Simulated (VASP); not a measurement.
# Si3Ge: relaxation of cell and atoms with PBE

The system is Si3Ge.

```xyz
4
Lattice="4.0205 0.0000 0.0000 0.0000 4.0205 0.0000 0.0000 0.0000 4.0205" Properties=species:S:1:pos:R:3 pbc="T T T"
Si    0.0000    2.0102    2.0102
Si    2.0102    0.0000    2.0102
Si    2.0102    2.0102    0.0000
Ge    0.0000    0.0000    0.0000
```

| Property | Result |
| --- | --- |
| Program | VASP 6.6.1 |
| Task | relaxation of cell and atoms |
| Functional | PBE |
| Potentials or basis | VASP PAW PBE potentials, release 64 (Si, Ge_d) |
| Cutoff | 500 eV |
| k mesh | 12 × 12 × 12 |
| Occupations | gaussian, width 0.1 eV |
| Spin | no spin polarisation |
| Dipole correction | no |
| Further INCAR settings | ALGO = Normal; EDIFF = 1e-07; IBRION = 2; EDIFFG = -0.01; NSW = 100; ISIF = 3 |

* Relaxed volume: 16.04 Å³/atom
* Relaxed cell: a = 4.004 Å, b = 4.004 Å, c = 4.004 Å, α = 90.00°, β = 90.00°, γ = 90.00°
* Space group after relaxing (to 0.05 Å): Pm-3m (No. 221)
* Energy gained by relaxing: 0.6 meV/atom
* Ionic steps: 2
* Pressure after relaxing: -0.1 GPa

The path:
```tsv
step	energy change (eV)	largest force (eV/Å)	pressure (GPa)	volume (Å³)
1	0.0000	0.0000	-0.85	64.99
2	-0.0022	0.0000	-0.08	64.18
```

Final structure:
```yaml
crystal:
  lattice:
    - [4.00369, 0.00000, 0.00000]
    - [0.00000, 4.00369, 0.00000]
    - [0.00000, 0.00000, 4.00369]
  atoms:
    - { symbol: Si, position: [0.00000, 0.50000, 0.50000] }
    - { symbol: Si, position: [0.50000, 0.00000, 0.50000] }
    - { symbol: Si, position: [0.50000, 0.50000, 0.00000] }
    - { symbol: Ge, position: [0.00000, 0.00000, 0.00000] }
```

Levels at points of the mesh, in eV from the Fermi level:
```tsv
k point	band 10	band 11	band 12	band 13	band 14	band 15	band 16	band 17
(0.00, 0.00, 0.00)	-4.95	-4.46	-4.46	2.77	2.77	2.77	3.02	3.02
(0.50, 0.00, 0.00)	-2.79	-2.79	-2.66	-2.66	-1.20	-0.98	4.98	4.99
(0.50, 0.50, 0.00)	-0.66	-0.56	-0.44	-0.44	-0.42	-0.13	-0.13	-0.09
(0.50, 0.50, 0.50)	-6.42	-6.42	-6.42	-6.34	7.54	7.54	7.55	7.62
```

Wall time 2.5 min on 1 thread of Intel Xeon 8259CL (shared host), peak memory 0.23 GiB.

Caveat: the bands computed are all filled at some k points, so no gap is given.
